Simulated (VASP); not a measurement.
# NiSb: single point with PBE

NiSb:

```
CELL_PARAMETERS angstrom
3.92800 0.00000 0.00000
-1.96400 3.40175 0.00000
0.00000 0.00000 5.12000
ATOMIC_POSITIONS crystal
Sb 0.66667 0.33333 0.75000
Sb 0.33333 0.66667 0.25000
Ni 0.00000 0.00000 0.50000
Ni 0.00000 0.00000 0.00000
```

- Program: VASP 6.6.1
- Task: single point
- Functional: PBE
- Potentials or basis: VASP PAW PBE potentials, release 64 (Sb_d_GW, Ni_sv_GW)
- Cutoff: 690 eV
- k mesh: 7 × 7 × 5
- Occupations: fermi-dirac, width 0.05 eV
- Spin: collinear spin, ferromagnetic start
- Starting moments: [0.0, 0.0, 1.5, 1.5] μB
- Fixed moment: 3 μB

```yaml
Pressure: 11.3 GPa
Net_moment: 3.00 μB per cell
Site_moments: Sb +0.34; Ni +0.91 μB
Valence_electrons_inside_the_program's_atomic_spheres: Sb 12.84; Ni 16.38
```

Stress tensor (GPa, compression positive):
```
12.17  0.00  0.00
 0.00 12.17  0.00
 0.00  0.00  9.48
```

Wall time 16 min on 1 thread of AMD EPYC 7R13 Processor (Zen 3) (shared host), peak memory 0.38 GiB.

Caveat: the cell stands under pressure; the total moment is fixed, so each spin has its own Fermi level and the state may be an excited one.
